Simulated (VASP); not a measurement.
Write the native input for VASP 6.6.1 that does the following.

| Quantity | Value |
| --- | --- |
| Task | single point |
| Functional | PBEsol |
| Potentials or basis | VASP PAW PBE potentials, release 64 (Pb_d, Se) |
| Cutoff | 500 eV |
| k mesh | 6 × 6 × 6 |
| Occupations | fermi-dirac, width 0.02 eV |
| Spin | no spin polarisation |
| Dipole correction | no |
| Further INCAR settings | ALGO = Normal; EDIFF = 1e-06; NBANDS = 20 |

The structure of PbSe2 lies in POSCAR:

```
PbSe2
1.0
    2.0031690748      1.1565302045      5.6709847833
   -2.0031690748      1.1565302045      5.6709847833
    0.0000000000     -2.3130604091      5.6709847833
Pb Se
1 2
Direct
   -0.0012838219     -0.0012838219     -0.0012838219
    0.4398041777      0.4398041777      0.4398041777
    0.2281463110      0.2281463110      0.2281463110
```

The input as run:

INCAR

```
ALGO = Normal
EDIFF = 1E-6
ENCUT = 500
GGA = PS
GGA_COMPAT = F
ISIF = 2
ISMEAR = -1
LASPH = T
LCHARG = F
LREAL = F
LWAVE = F
NBANDS = 20
NELM = 120
PREC = Accurate
SIGMA = 0.02
```

KPOINTS

```
k-points
0
Gamma
  6 6 6
```

Potentials or basis: VASP PAW PBE potentials, release 64 (Pb_d, Se).

Command:

```sh
$ cat potpaw_PBE.64/Pb_d/POTCAR potpaw_PBE.64/Se/POTCAR > POTCAR
$ mpirun -np 1 vasp_std > vasp.out
```

It gave:

- Pressure: -0.8 GPa
- Largest force: 0.242 eV/Å
- Band gap on the k mesh: zero (bands 13 and 14 overlap by 1.48 eV)

Caveat: the PAW data sets were made with another functional, which shifts forces and pressure a little; spin-orbit coupling is left out, which moves the levels of the heavy elements.

It took 74 s on 1 thread of Intel(R) Xeon(R) Processor (Emerald Rapids), on a shared host, peak memory 0.33 GiB.
